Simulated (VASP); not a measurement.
# SiO2 (P4_2/mnm) in VASP: further runs, part 2 of 3

VASP 6.6.1.

## (4) Single point, LDA (6.92 Å³/atom)

This run uses another cell than the first one, of 6.92 Å³/atom.

The input, INCAR:

```
SYSTEM = SiO2
  ALGO = Normal
  EDIFF = 1E-6
  ENCUT = 1340
  GGA_COMPAT = .False.
  ISIF = 2
  ISMEAR = 0
  LASPH = .True.
  LCHARG = .False.
  LREAL = .False.
  LWAVE = .False.
  NBANDS = 25
  NELM = 120
  PREC = Accurate
  SIGMA = 0.05
```

The input, KPOINTS:

```
k-points
0
Gamma
  6 6 10
  0 0 0
```

The input, POSCAR:

```
SiO2
1.0
    4.2175187254      0.0000000000      0.0000000000
    0.0000000000      4.2175187254      0.0000000000
    0.0000000000      0.0000000000      2.3352401183
Si O
2 4
Direct
    0.5000000000      0.5000000000      0.5000000000
    0.0000000000      0.0000000000      0.0000000000
    0.6944252994      0.6944252994      0.0000000000
    0.1944252994      0.8055747006      0.5000000000
    0.3055747006      0.3055747006      0.0000000000
    0.8055747006      0.1944252994      0.5000000000
```

Potentials or basis: VASP PAW LDA potentials, release 64 (Si, O_h).

Run with:

```bash
> cat potpaw_LDA.64/Si/POTCAR potpaw_LDA.64/O_h/POTCAR > POTCAR
> mpirun -np 1 vasp_std > vasp.out
```

OUTCAR:

```text
SYSTEM = SiO2
   EDIFF = 1E-6
   ENCUT = 1340
   ISIF = 2
   ISMEAR = 0
   LASPH = .True.
   LREAL = .False.
   NELM = 120
   PREC = Accurate

 ion  position               nearest neighbor table
   1  0.500  0.500  0.500-   3 1.65   5 1.65   3 1.65   5 1.65   4 1.82   6 1.82
   2  0.000  0.000  0.000-   4 1.65   6 1.65   4 1.65   6 1.65   5 1.82   3 1.82
   3  0.694  0.694  0.000-   1 1.65   1 1.65   2 1.82
   4  0.194  0.806  0.500-   2 1.65   2 1.65   1 1.82
   5  0.306  0.306  0.000-   1 1.65   1 1.65   2 1.82
   6  0.806  0.194  0.500-   2 1.65   2 1.65   1 1.82

  LATTYP: Found a simple tetragonal cell.
 ALAT       =     4.2175187254
 C/A-ratio  =     0.5537000000

  Lattice vectors:

 A1 = (   4.2175187254,   0.0000000000,   0.0000000000)
 A2 = (   0.0000000000,   4.2175187254,   0.0000000000)
 A3 = (   0.0000000000,   0.0000000000,   2.3352401183)

Analysis of symmetry for initial positions (statically):
=====================================================================
 Subroutine PRICEL returns:
 Original cell was already a primitive cell.

 Routine SETGRP: Setting up the symmetry group for a
 simple tetragonal supercell.

 Subroutine GETGRP returns: Found 16 space group operations
[... 180 lines left out ...]
 Fermi energy:        10.2679225089

 k-point     1 :       0.0000    0.0000    0.0000
  band No.  band energies     occupation
      1     -13.4896      2.00000
      2      -9.5654      2.00000
      3      -9.5410      2.00000
      4      -9.5410      2.00000
      5      -1.3885      2.00000
      6       2.3544      2.00000
[... 661 lines left out ...]
     24      25.0028      0.00000
     25      26.0086      0.00000

 [... further k-points ...]

------------------------ aborting loop because EDIFF is reached ----------------------------------------

  FORCE on cell =-STRESS in cart. coord.  units (eV):
  Direction    XX          YY          ZZ          XY          YZ          ZX
  --------------------------------------------------------------------------------------
  -------------------------------------------------------------------------------------
  Total        4.8905551      4.8905551     34.3942768      0.0000000      0.0000000      0.0000000
  in kB      188.6353821    188.6353821   1326.6341790      0.0000000      0.0000000      0.0000000
  external PRESSURE =     567.9683144 kB  Pullay stress =       0.0000000 kB

 VOLUME and BASIS-vectors are now :
 -----------------------------------------------------------------------------
  energy-cutoff  :     1340.00
  volume of cell :       41.54
      direct lattice vectors                 reciprocal lattice vectors
     4.217518725  0.000000000  0.000000000     0.237106238  0.000000000  0.000000000
     0.000000000  4.217518725  0.000000000     0.000000000  0.237106238  0.000000000
     0.000000000  0.000000000  2.335240118     0.000000000  0.000000000  0.428221489

 POSITION                                       TOTAL-FORCE (eV/Angst)
 -----------------------------------------------------------------------------------
      2.10876      2.10876      1.16762         0.000000      0.000000     -0.000000
      0.00000      0.00000      0.00000         0.000000      0.000000     -0.000000
      2.92875      2.92875      0.00000         0.356258      0.356258     -0.000000
      0.81999      3.39753      1.16762         0.356258     -0.356258     -0.000000
      1.28877      1.28877      0.00000        -0.356258     -0.356258      0.000000
      3.39753      0.81999      1.16762        -0.356258      0.356258     -0.000000
 -----------------------------------------------------------------------------------
    total drift:                                0.000000     -0.000000      0.000000

  FREE ENERGIE OF THE ION-ELECTRON SYSTEM (eV)
  ---------------------------------------------------
  free  energy   TOTEN  =       -50.0112623337 eV

  energy  without entropy=      -50.0112623337  energy(sigma->0) =      -50.01126233
```

Run time: 2.6 min. Hardware: 1 thread of Intel Xeon Platinum 8259CL at 2.50GHz (Skylake/Cascade Lake), shared host; peak memory 0.32 GiB.

Results:

- Free energy: -50.0113 eV
- Pressure: 56.8 GPa
- Largest force: 0.504 eV/Å
- Band gap on the k mesh: 7.61 eV

Forces in eV/Å, atoms in the order of the input:
```
Si   0.000  0.000  0.000
Si   0.000  0.000  0.000
O    0.356  0.356  0.000
O    0.356 -0.356  0.000
O   -0.356 -0.356  0.000
O   -0.356  0.356  0.000
```

Stress tensor (GPa, compression positive):
```
 18.86   0.00   0.00
  0.00  18.86   0.00
  0.00   0.00 132.66
```

Caveat: the stress differs along the axes, from 19 to 133 GPa. A k mesh can miss the band edges.

## (5) Single point, LDA (7.41 Å³/atom)

This run uses another cell than the first one, of 7.41 Å³/atom.

The input, INCAR:

```
PREC     = Accurate       # precision mode
ENCUT    = 1340           # plane-wave cutoff, eV
EDIFF    = 1E-6           # SCF threshold, eV
ISMEAR   = 0              # smearing method
SIGMA    = 0.05           # smearing width, eV
LREAL    = F              # projectors in reciprocal space
LASPH    = T              # aspherical terms in the spheres
NELM     = 120            # most SCF steps
ALGO     = Normal         # electronic algorithm
ISIF     = 2              # what is computed and relaxed
LWAVE    = F              # write WAVECAR
LCHARG   = F              # write CHGCAR
GGA      = CA             # functional
NBANDS   = 25             # bands
GGA_COMPAT= F
```

The input, KPOINTS:

```
Automatic mesh
0
Gamma
  6 6 10
```

Edit POSCAR of step 4 so:

```diff
@@ -2,5 +2,5 @@
 1.0
-    4.2175187254      0.0000000000      0.0000000000
-    0.0000000000      4.2175187254      0.0000000000
-    0.0000000000      0.0000000000      2.3352401183
+    4.3674550431      0.0000000000      0.0000000000
+    0.0000000000      4.3674550431      0.0000000000
+    0.0000000000      0.0000000000      2.3317842475
 Si O
```

Potentials or basis: VASP PAW LDA potentials, release 64 (Si, O_h).

Run with:

```bash
> cat potpaw_LDA.64/Si/POTCAR potpaw_LDA.64/O_h/POTCAR > POTCAR
> mpirun -np 1 vasp_std > vasp.out
```

OUTCAR:

```text
PREC = Accurate
   ENCUT = 1340
   EDIFF = 1E-6
   ISMEAR = 0
   LREAL = F
   LASPH = T
   NELM = 120
   ISIF = 2
   GGA = CA

 ion  position               nearest neighbor table
   1  0.500  0.500  0.500-   3 1.67   5 1.67   3 1.67   5 1.67   4 1.89   6 1.89
   2  0.000  0.000  0.000-   4 1.67   6 1.67   4 1.67   6 1.67   5 1.89   3 1.89
   3  0.694  0.694  0.000-   1 1.67   1 1.67   2 1.89
   4  0.194  0.806  0.500-   2 1.67   2 1.67   1 1.89
   5  0.306  0.306  0.000-   1 1.67   1 1.67   2 1.89
   6  0.806  0.194  0.500-   2 1.67   2 1.67   1 1.89

  LATTYP: Found a simple tetragonal cell.
 ALAT       =     4.3674550431
 C/A-ratio  =     0.5339000000

  Lattice vectors:

 A1 = (   4.3674550431,   0.0000000000,   0.0000000000)
 A2 = (   0.0000000000,   4.3674550431,   0.0000000000)
 A3 = (   0.0000000000,   0.0000000000,   2.3317842475)

Analysis of symmetry for initial positions (statically):
=====================================================================
 Subroutine PRICEL returns:
 Original cell was already a primitive cell.

 Routine SETGRP: Setting up the symmetry group for a
[... 183 lines left out ...]
 fundamental gap:      6.2090189805
 Fermi energy:         9.1515338644

 k-point     1 :       0.0000    0.0000    0.0000
  band No.  band energies     occupation
      1     -13.8675      2.00000
      2     -10.4545      2.00000
      3     -10.3490      2.00000
      4     -10.3490      2.00000
      5      -2.1211      2.00000
      6       1.5438      2.00000
[... 661 lines left out ...]
     24      23.6292      0.00000
     25      24.7683      0.00000

 [... further k-points ...]

------------------------ aborting loop because EDIFF is reached ----------------------------------------

  FORCE on cell =-STRESS in cart. coord.  units (eV):
  Direction    XX          YY          ZZ          XY          YZ          ZX
  --------------------------------------------------------------------------------------
  -------------------------------------------------------------------------------------
  Total       -3.0350420     -3.0350420     30.6031453     -0.0000000      0.0000000      0.0000000
  in kB     -109.3276558   -109.3276558   1102.3801789     -0.0000000      0.0000000      0.0000000
  external PRESSURE =     294.5749558 kB  Pullay stress =       0.0000000 kB

 VOLUME and BASIS-vectors are now :
 -----------------------------------------------------------------------------
  energy-cutoff  :     1340.00
  volume of cell :       44.48
      direct lattice vectors                 reciprocal lattice vectors
     4.367455043  0.000000000  0.000000000     0.228966295  0.000000000  0.000000000
     0.000000000  4.367455043  0.000000000     0.000000000  0.228966295  0.000000000
     0.000000000  0.000000000  2.331784247     0.000000000  0.000000000  0.428856144

 POSITION                                       TOTAL-FORCE (eV/Angst)
 -----------------------------------------------------------------------------------
      2.18373      2.18373      1.16589         0.000000      0.000000     -0.000000
      0.00000      0.00000      0.00000         0.000000      0.000000     -0.000000
      3.03287      3.03287      0.00000        -0.481268     -0.481268      0.000000
      0.84914      3.51831      1.16589        -0.481268      0.481268     -0.000000
      1.33458      1.33458      0.00000         0.481268      0.481268     -0.000000
      3.51831      0.84914      1.16589         0.481268     -0.481268      0.000000
 -----------------------------------------------------------------------------------
    total drift:                                0.000000      0.000000     -0.000000

  FREE ENERGIE OF THE ION-ELECTRON SYSTEM (eV)
  ---------------------------------------------------
  free  energy   TOTEN  =       -50.0314535713 eV

  energy  without entropy=      -50.0314535713  energy(sigma->0) =      -50.03145357
```

stdout:

```text
POSCAR found type information on POSCAR SiO
 POSCAR found :  2 types and       6 ions
 scaLAPACK will be used
 LDA part: xc-table for (Slater(with rela. corr.)+CA(PZ))
 , standard interpolation
 POSCAR, INCAR and KPOINTS ok, starting setup
 FFT: planning ... GRIDC
 FFT: planning ... GRID_SOFT
 FFT: planning ... GRID
 WAVECAR not read
 entering main loop
```

Wall time 95 s (1 thread of Intel Xeon 6975P-C (Granite Rapids), shared host); peak memory 0.35 GiB.

Results:

| Property | Result |
| --- | --- |
| Free energy | -50.0315 eV |
| Pressure | 29.5 GPa |
| Largest force | 0.681 eV/Å |
| Band gap on the k mesh | 6.21 eV |

Forces in eV/Å, atoms in the order of the input:
```
Si   0.000  0.000  0.000
Si   0.000  0.000  0.000
O   -0.481 -0.481  0.000
O   -0.481  0.481  0.000
O    0.481  0.481  0.000
O    0.481 -0.481  0.000
```

Stress tensor (GPa, compression positive):
```
-10.93   0.00   0.00
  0.00 -10.93   0.00
  0.00   0.00 110.24
```

Levels at points of the mesh, in eV from the valence-band top:
```
           k point  band 12  band 13  band 14  band 15  band 16  band 17  band 18  band 19  band 20  band 21
(0.00, 0.00, 0.00)    -1.55    -0.99    -0.99    -0.95     0.00     6.21    10.21    10.59    10.59    11.03
(0.50, 0.00, 0.00)    -2.25    -1.25    -1.25    -1.21    -1.21     8.36     8.36    11.19    11.19    12.32
(0.50, 0.50, 0.00)    -2.32    -1.91    -1.91    -1.60    -1.60     9.02     9.02    10.78    10.78    13.14
(0.00, 0.00, 0.50)    -4.70    -2.49    -2.49    -2.40    -2.40     9.38     9.38    11.94    11.94    12.18
(0.50, 0.00, 0.50)    -3.96    -2.32    -2.32    -1.50    -1.50     8.89     8.89     8.98     8.98    12.34
(0.50, 0.50, 0.50)    -4.64    -1.87    -1.87    -1.29    -1.29     7.14     7.14    10.87    10.87    11.02
```

Caveat: the stress differs along the axes, from -11 to 110 GPa.

(Part 2 of 3 ends here.)
